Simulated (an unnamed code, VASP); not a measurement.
**BP in VASP and in the unnamed code**

Contents of POSCAR:

```
BP
1.0
   -0.0302442092      2.2380714775      2.2380714775
    2.2380714775     -0.0302442092      2.2380714775
    2.2380714775      2.2380714775     -0.0302442092
B P
1 1
Direct
   -0.0005990595     -0.0005990595     -0.0005990595
    0.2505990595      0.2505990595      0.2505990595
```

Contents of INCAR.step1:

```
SYSTEM = BP
PREC = Accurate ; ENCUT = 520
ISMEAR = 0 ; SIGMA = 0.01
LREAL = .FALSE. ; LASPH = .TRUE.
NELM = 100 ; NBANDS = 11
GGA = PE ; ALGO = Normal
EDIFF = 1E-4 ; LWAVE = .TRUE.
LCHARG = .FALSE.
```

The input INCAR.step2:

```
SYSTEM = BP
PREC = Accurate ; ENCUT = 520
EDIFF = 1E-7 ; ISMEAR = 0
SIGMA = 0.01 ; LREAL = .FALSE.
LASPH = .TRUE. ; NELM = 100
ALGO = Normal ; ISIF = 2
LWAVE = .FALSE. ; LCHARG = .TRUE.
METAGGA = R2SCAN ; LMIXTAU = .TRUE.
LELF = .TRUE. ; LVHAR = .TRUE.
NBANDS = 11 ; ISTART = 1
```

File KPOINTS:

```
Automatic mesh
0
G
  10 10 10
  0 0 0
```

Input for the unnamed code:

```yaml
crystal:
  lattice:
    - [-0.0302442092, 2.2380714775, 2.2380714775]
    - [2.2380714775, -0.0302442092, 2.2380714775]
    - [2.2380714775, 2.2380714775, -0.0302442092]
  atoms:
    - { symbol: B, position: [-0.0005990595, -0.0005990595, -0.0005990595] }
    - { symbol: P, position: [0.2505990595, 0.2505990595, 0.2505990595] }
kpoints:
  mp_grid: { grid: [10, 10, 10] }
  band_path:
    path:
      - [0.0, 0.0, 0.0]
      - [-0.5, -0.5, 0.0]
      - [-0.375, -0.375, 0.25]
      - [-0.375, 0.0, 0.375]
      - [0.0, 0.0, 0.5]
      - [-0.5, -0.25, 0.25]
      - [0.0, 0.4, 0.4]
    npoints: 1
hamiltonian:
  xc: r2scan
scf:
  occupations: { method: fixed }
  n_extra_bands: 4
output:
  forces: true
  stress: true
  eigenvalues: true
```

Change from the starting cell: shear_111 strain -2.0%.

Alike in both runs: task single point; functional r2SCAN; k mesh 10 × 10 × 10; no spin polarisation.

```csv
,VASP,unnamed code
version,VASP 6.6.1,unnamed code
potentials or method,"VASP PAW PBE potentials, release 64 (B, P)","plane waves, PAW"
plane-wave cutoff (eV),520,500
occupations,"gaussian, width 0.01 eV",fixed
valence electrons in the cell,8,8
```

The unnamed code gave:

```
gap on the k mesh at the Fermi level (eV)                     : 1.25
pressure (GPa)                                                : 3.6
traceless stress, the component that is largest in VASP (GPa) : 2.76
```

Question: What did VASP give for the same quantities?

Answer: gap on the k mesh at the Fermi level (eV): 1.28; pressure (GPa): 3.1; traceless stress, the component that is largest in VASP (GPa): 2.77.

VASP's potentials were made for PBE, not for r2SCAN.

Cost of the runs:

- unnamed code: 7.6 s of wall time on 2 threads (processor not recorded), started by `dft run input.yaml --threads 2 --pin off --max-ram 2211MiB --backend cpu --events-out ev --progress --plain --runs-dir out`.

Each run was timed once on a host shared with other jobs, which can slow it. A time includes anything else that the run computed. The unnamed code was a development build.
